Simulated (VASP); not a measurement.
# NaI (I4/mmm) in VASP: single point with HSE06

Aim: the single point of NaI with HSE06.

All numbers are computed with VASP 6.6.1; they aren't measurements. Logs are shortened: lines on timing, memory, paths and dates and some standing lists are left out, and cuts for length are marked.

## (1) The cell of the first run

The structure is tetragonal, space group I4/mmm (No. 139). Conventional cell: a = 4.567 Å, b = 4.567 Å, c = 6.829 Å, α = 90.00°, β = 90.00°, γ = 90.00°. Within 4.2 Å of Na (site symmetry 4/mmm) lie 6 I at 3.23 to 3.41 Å. Within 4.2 Å of I (site symmetry 4/mmm) lie 6 Na at 3.23 to 3.41 Å.

## (2) Single point, HSE06 (uniaxial z strain +5.7%)

The input, POSCAR:

```
NaI
1.0
    0.0000000000      3.2296282834      3.4146859840
    3.2296282834      0.0000000000      3.4146859840
    3.2296282834      3.2296282834      0.0000000000
Na I
1 1
Direct
    0.0000000000      0.0000000000      0.0000000000
    0.5000000000      0.5000000000      0.5000000000
```

The input, INCAR.step1:

```
ALGO     = Normal         # electronic algorithm
EDIFF    = 1E-5           # SCF threshold, eV
ENCUT    = 520            # plane-wave cutoff, eV
GGA      = PE             # functional
ISIF     = 2              # what is computed and relaxed
ISMEAR   = 0              # smearing method
KPAR     = 2            
LASPH    = True           # aspherical terms in the spheres
LCHARG   = False          # write CHGCAR
LREAL    = False          # projectors in reciprocal space
LWAVE    = True           # write WAVECAR
NBANDS   = 14             # bands
NELM     = 80             # most SCF steps
PREC     = Accurate       # precision mode
SIGMA    = 0.01           # smearing width, eV
```

The input, INCAR.step2:

```
ALGO     = Normal         # electronic algorithm
EDIFF    = 1E-6           # SCF threshold, eV
ENCUT    = 520            # plane-wave cutoff, eV
GGA      = PE             # functional
HFSCREEN = 0.2079         # screening, 1/A
ISIF     = 2              # what is computed and relaxed
ISMEAR   = 0              # smearing method
ISTART   = 1            
KPAR     = 2            
LASPH    = True           # aspherical terms in the spheres
LCHARG   = False          # write CHGCAR
LHFCALC  = True           # exact exchange
LREAL    = False          # projectors in reciprocal space
LWAVE    = False          # write WAVECAR
NBANDS   = 14             # bands
NELM     = 80             # most SCF steps
PREC     = Accurate       # precision mode
PRECFOCK = Normal       
SIGMA    = 0.01           # smearing width, eV
```

The input, KPOINTS:

```
k-points
0
Gamma
  6 6 6
```

Potentials or basis: VASP PAW PBE potentials, release 64 (Na_pv, I).

Run with:

```
$ cat potpaw_PBE.64/Na_pv/POTCAR potpaw_PBE.64/I/POTCAR > POTCAR
$ cp INCAR.step1 INCAR
$ mpirun -np 2 vasp_std > vasp.out
$ cp INCAR.step2 INCAR
$ mpirun -np 2 vasp_std > vasp.out
```

OUTCAR:

```text
EDIFF = 1E-6
   ENCUT = 520
   GGA = PE
   HFSCREEN = 0.2079
   ISIF = 2
   ISMEAR = 0
   ISTART = 1
   LASPH = True
   LHFCALC = True
   LREAL = False
   NELM = 80
   PREC = Accurate
   PRECFOCK = Normal

 ion  position               nearest neighbor table
   1  0.000  0.000  0.000-
   2  0.500  0.500  0.500-

  LATTYP: Found a body centered tetragonal cell.
 ALAT       =     4.5673841198
 C/A-ratio  =     1.4952479995

  Lattice vectors:

 A1 = (  -3.2296282834,   0.0000000000,   3.4146859840)
 A2 = (   3.2296282834,   0.0000000000,   3.4146859840)
 A3 = (   0.0000000000,   3.2296282834,  -3.4146859840)

Analysis of symmetry for initial positions (statically):
=====================================================================
 Subroutine PRICEL returns:
 Original cell was already a primitive cell.

 Routine SETGRP: Setting up the symmetry group for a
 body centered tetragonal supercell.

 Subroutine GETGRP returns: Found 16 space group operations
 (whereof 16 operations were pure point group operations)
 out of a pool of 16 trial point group operations.

The static configuration has the point symmetry D_4h.

Analysis of symmetry for dynamics (positions and initial velocities):
=====================================================================
 Subroutine PRICEL returns:
 Original cell was already a primitive cell.

 Routine SETGRP: Setting up the symmetry group for a
 body centered tetragonal supercell.

 Subroutine GETGRP returns: Found 16 space group operations
 (whereof 16 operations were pure point group operations)
 out of a pool of 16 trial point group operations.

The dynamic configuration has the point symmetry D_4h.

 Subroutine INISYM returns: Found 16 space group operations
 (whereof 16 operations are pure point group operations),
 and found     1 'primitive' translations

----------------------------------------------------------------------------------------

                                     Primitive cell

  volume of cell :      71.2338

  direct lattice vectors                    reciprocal lattice vectors
     0.000000000  3.229628283  3.414685984    -0.154816578  0.154816578  0.146426349
     3.229628283  0.000000000  3.414685984     0.154816578 -0.154816578  0.146426349
     3.229628283  3.229628283  0.000000000     0.154816578  0.154816578 -0.146426349

  length of vectors
     4.700061619  4.700061619  4.567384120     0.263395181  0.263395181  0.263395181

  position of ions in fractional coordinates (direct lattice)
     0.000000000  0.000000000  0.000000000
     0.500000000  0.500000000  0.500000000

  ion indices of the primitive-cell ions
   primitive index   ion index
                 1           1
                 2           2

----------------------------------------------------------------------------------------

 KPOINTS: k-points

Automatic generation of k-mesh.
 Grid dimensions read from file:
 generate k-points for:    6    6    6

 Generating k-lattice:

  Cartesian coordinates                     Fractional coordinates (reciprocal lattice)
    -0.025802763  0.025802763  0.024404391     0.166666667 -0.000000000  0.000000000
     0.025802763 -0.025802763  0.024404391    -0.000000000  0.166666667  0.000000000
     0.025802763  0.025802763 -0.024404391     0.000000000  0.000000000  0.166666667

  Length of vectors
     0.043899197  0.043899197  0.043899197

  Shift w.r.t. Gamma in fractional coordinates (k-lattice)
     0.000000000  0.000000000  0.000000000

 Subroutine IBZKPT returns following result:
 ===========================================

 Found     30 irreducible k-points:

 Following reciprocal coordinates:
            Coordinates               Weight
  0.000000  0.000000  0.000000      1.000000
  0.166667  0.000000  0.000000      8.000000
  0.333333  0.000000  0.000000      8.000000
  0.500000  0.000000  0.000000      4.000000
  0.166667  0.166667  0.000000      2.000000
  0.333333  0.166667  0.000000      8.000000
[... 16 lines left out ...]
  0.333333  0.000000  0.333333      4.000000
  0.500000  0.000000  0.333333     16.000000
 [... further k-points ...]
   k-points           NKPTS =     30   k-points in BZ     NKDIM =    216   number of bands    NBANDS=     14
   number of dos      NEDOS =    301   number of ions     NIONS =      2
   total plane-waves  NPLWV =  46656
   dimension x,y,z NGX =    36 NGY =   36 NGZ =   36
   dimension x,y,z NGXF=    72 NGYF=   72 NGZF=   72
   ions per type =               1   1
   NGX,Y,Z   is equivalent  to a cutoff of  12.73, 12.73, 13.10 a.u.
   NGXF,Y,Z  is equivalent  to a cutoff of  25.47, 25.47, 26.21 a.u.
 SYSTEM =  unknown system
   PREC   = accura    normal or accurate (medium, high low for compatibility)
   ISTART =      1    job   : 0-new  1-cont  2-samecut
   ICHARG =      0    charge: 1-file 2-atom 10-const
   ISPIN  =      1    spin polarized calculation?
   LNONCOLLINEAR =      F non collinear calculations
   LSORBIT =      F    spin-orbit coupling
   LASPH  =      T    aspherical Exc in radial PAW
   ENCUT  =  520.0 eV  38.22 Ry    6.18 a.u.   8.74  8.74  8.49*2*pi/ulx,y,z
   NELM   =     80;   NELMIN=  2; NELMDL=  0     # of ELM steps
   EDIFF  = 0.1E-05   stopping-criterion for ELM
   LREAL  =      F    real-space projection
   EDIFFG = 0.1E-04   stopping-criterion for IOM
   NSW    =      0    number of steps for IOM
   IBRION =     -1    ionic relax: 0-MD 1-quasi-New 2-CG
   NFREE  =      0    steps in history (QN), initial steepest desc. (CG)
   ISIF   =      2    stress and relaxation
   ISYM   =      3    0-nonsym 1-usesym 2-fastsym
   POTIM  = 0.5000    time-step for ionic-motion
   TEBEG  =    0.0;   TEEND  =   0.0 temperature during run
   PSTRESS=    0.0 pullay stress
   NELECT =      14.0000    total number of electrons
   NUPDOWN=      -1.0000    fix difference up-down
   EMIN   =  10.00;   EMAX   =-10.00  energy-range for DOS
   EFERMI =   0.00;   METHOD = LEGACY
   ISMEAR =     0;   SIGMA  =   0.01  broadening in eV -4-tet -1-fermi 0-gaus
   EFERMI_NEDOS =   21; number of points for ismear=-14 and -15
   IALGO  =     38    algorithm
   IMIX   =      1    mixing-type and parameters
     AMIX     =   0.40;   BMIX     =  1.00
     AMIX_MAG =   1.60;   BMIX_MAG =  1.00
  volume/ion in A,a.u.               =      35.62       240.35
  Fermi-wavevector in a.u.,A,eV,Ry     =   0.951822  1.798682 12.326394  0.905964
  Thomas-Fermi vector in A             =   2.080327
   LORBIT       =      0    0 simple, 1 ext, 2 COOP (PROOUT), +10 PAW based schemes
   GGA     = PE    functional components
   LHFCALC =     T    Hartree Fock is set to
   PRECFOCK=normal    Normal, Fast or Accurate (Low or Medium for compatibility)
   ENCUT4O =  -1.0   cutoff for four orbital integrals eV
   NKREDX  =     1    reduce k-point grid by
   NKREDY  =     1    reduce k-point grid by
   NKREDZ  =     1    reduce k-point grid by
   AEXX    =    0.2500 exact exchange contribution
   HFSCREEN=    0.2079 screening length (either q_TF or 0.3 A-1)
   HFSCREENC=   0.2079 screening length for correlation (either q_TF or 0.3 A-1)
   ENCUTFOCK=  -1.0 apply spherical cutoff to Coloumb kernel
   IVDW    =     0    specifies the selected vdW correction
   LEPSILON=     F    determine dielectric tensor
   LRPA    =     F    only Hartree local field effects (RPA)
 non-spin polarized calculation
 Gauss-broadening in eV      SIGMA  =   0.01
  energy-cutoff  :      520.00
  volume of cell :       71.23
 maximum number of plane-waves:      1933
  NGX = 28; NGY = 28; NGZ = 28

 number of electron      13.9999997 magnetization

 Free energy of the ion-electron system (eV)
  ---------------------------------------------------
  ext. energy  EPLUGINS =         0.00000000
  ---------------------------------------------------
  free energy    TOTEN  =        -6.24739693 eV

  energy without entropy =       -6.24739693  energy(sigma->0) =       -6.24739693

 E-fermi :  -0.0788     XC(G=0):  -6.2989

 val. band max:       -0.2044182643   @ k =   0.0000   0.0000   0.0000
 cond. band min:       4.2841725186   @ k =   0.0000   0.0000   0.0000
 fundamental gap:      4.4885907829
 Fermi energy:        -0.0788287657

 k-point     1 :       0.0000    0.0000    0.0000
  band No.  band energies     occupation
      1     -25.0923      2.00000
      2     -25.0878      2.00000
      3     -25.0878      2.00000
      4     -12.0743      2.00000
      5      -0.2616      2.00000
      6      -0.2616      2.00000
      7      -0.2044      2.00000
      8       4.2842      0.00000
      9       8.5332      0.00000
     10       8.8941      0.00000
     11       8.8941      0.00000
     12      10.2832      0.00000
     13      10.9322      0.00000
     14      11.2499      0.00000

 k-point     2 :       0.1667    0.0000    0.0000
  band No.  band energies     occupation
      1     -25.0926      2.00000
      2     -25.0885      2.00000
      3     -25.0877      2.00000
      4     -12.0015      2.00000
      5      -0.9381      2.00000
      6      -0.3153      2.00000
      7      -0.3113      2.00000
      8       5.0721      0.00000
      9       8.2350      0.00000
     10       8.7724      0.00000
     11       9.1224      0.00000
     12       9.9192      0.00000
     13      10.2678      0.00000
     14      11.6549      0.00000
[... 343 lines left out ...]
      1     -25.0931      2.00000
      2     -25.0902      2.00000
      3     -25.0891      2.00000
      4     -11.7703      2.00000
      5      -1.8203      2.00000
      6      -0.9407      2.00000
      7      -0.7414      2.00000
      8       5.8201      0.00000
      9       6.6955      0.00000
     10       8.9869      0.00000
     11      10.4178      0.00000
     12      10.9530      0.00000
     13      11.6915      0.00000
     14      14.8858      0.00000

 k-point    24 :       0.5000    0.0000    0.3333
  band No.  band energies     occupation
      1     -25.0934      2.00000
      2     -25.0907      2.00000
      3     -25.0894      2.00000
      4     -11.6945      2.00000
      5      -1.9977      2.00000
      6      -1.2133      2.00000
      7      -0.8775      2.00000
      8       5.7772      0.00000
      9       6.8877      0.00000
     10       9.3048      0.00000
     11      10.2827      0.00000
     12      11.5687      0.00000
     13      13.1748      0.00000
     14      13.8704      0.00000

 [... further k-points ...]

------------------------ aborting loop because EDIFF is reached ----------------------------------------

  FORCE on cell =-STRESS in cart. coord.  units (eV):
  Direction    XX          YY          ZZ          XY          YZ          ZX
  --------------------------------------------------------------------------------------
  -------------------------------------------------------------------------------------
  Total       -0.0873036     -0.0873036     -0.4857104      0.0000000     -0.0000000     -0.0000000
  in kB       -1.9636180     -1.9636180    -10.9245140      0.0000000     -0.0000000     -0.0000000
  external PRESSURE =      -4.9505833 kB  Pullay stress =       0.0000000 kB

 VOLUME and BASIS-vectors are now :
 -----------------------------------------------------------------------------
  energy-cutoff  :      520.00
  volume of cell :       71.23
      direct lattice vectors                 reciprocal lattice vectors
     0.000000000  3.229628283  3.414685984    -0.154816578  0.154816578  0.146426349
     3.229628283  0.000000000  3.414685984     0.154816578 -0.154816578  0.146426349
     3.229628283  3.229628283  0.000000000     0.154816578  0.154816578 -0.146426349

 POSITION                                       TOTAL-FORCE (eV/Angst)
 -----------------------------------------------------------------------------------
      0.00000      0.00000      0.00000         0.000000      0.000000      0.000000
      3.22963      3.22963      3.41469         0.000000      0.000000     -0.000000
 -----------------------------------------------------------------------------------
    total drift:                                0.000000      0.000000     -0.000002

  FREE ENERGIE OF THE ION-ELECTRON SYSTEM (eV)
  ---------------------------------------------------
  free  energy   TOTEN  =        -6.2473969271 eV

  energy  without entropy=       -6.2473969271  energy(sigma->0) =       -6.24739693
```

Wall time 31 min (2 MPI ranks of Intel Xeon Platinum 8488C (Sapphire Rapids), shared host); peak memory 0.34 GiB.

What came out:

* Free energy: -6.2474 eV
* Pressure: -0.5 GPa
* Band gap on the k mesh: 4.49 eV

Stress tensor (GPa, compression positive):
```
-0.20  0.00  0.00
 0.00 -0.20  0.00
 0.00  0.00 -1.09
```

Caveat: the cell differs from its parent crystal (uniaxial z strain +5.7%); the PAW data sets were made with another functional, which shifts forces and pressure a little; spin-orbit coupling is left out, which moves the levels of the heavy elements.
